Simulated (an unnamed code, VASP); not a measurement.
Fe2Ge in VASP and in the unnamed code

```xyz
6
Lattice="4.0573 0.0000 0.0000 -2.0287 3.5137 0.0000 0.0000 0.0000 4.9149" Properties=species:S:1:pos:R:3 pbc="T T T"
Fe    0.0000    0.0000    0.0000
Fe    0.0000    0.0000    2.4574
Fe    2.0287    1.1712    3.6862
Fe    0.0000    2.3425    1.2287
Ge    2.0287    1.1712    1.2287
Ge    0.0000    2.3425    3.6862
```

Alike in both runs: functional PBEsol; k mesh 6 × 6 × 4; occupations gaussian, width 0.1 eV; collinear spin.

The unnamed code relaxed the structure, and its values are those at the end. VASP's run is a single point on that final structure, the one shown.

|  | VASP | unnamed code |
| --- | --- | --- |
| version | VASP 6.6.1 | unnamed code |
| potentials or method | VASP PAW PBE potentials, release 64 (Fe, Ge_d) | scalar-relativistic, plane waves, PAW |
| plane-wave cutoff (eV) | 600 | 420 |
| valence electrons in the cell | 60 | 92 |

|  | VASP | unnamed code | unnamed code less VASP |
| --- | --- | --- | --- |
| gap on the k mesh at the Fermi level (eV) | none | none | - |
| pressure (GPa) | 0.1 | -0.3 | -0.41 |
| net moment per atom (μB) | 1.17 | 1.16 | -0.004 |
| size of the moment on the site where the two differ most (μB) | 1.31 | 1.28 | -0.030 |

VASP's potentials were made for PBE, not for PBEsol. Site moments also hang on the region over which each program counts them. A gap of «none» marks a metal or a gap that the smearing closes. The functional is the same, so the differences come from potentials, cutoffs and numerics. VASP's potentials hold 60 valence electrons a cell and the unnamed code's 92, so a difference there can come from the potentials and not from the codes.

How long it took:

- unnamed code: 18 s of wall time on 2 threads of an Intel Xeon 6975P-C (Granite Rapids), started by `dft run input.yaml --threads 2 --pin off --max-ram 5120MiB --backend cpu --events-out ev --progress --plain --runs-dir out`.

Each time is that of a single run on a host shared with other jobs, which can slow it. The unnamed code's time covers its whole relaxation, of 4 steps. The unnamed code was a development build. These times show the scale of the cost.
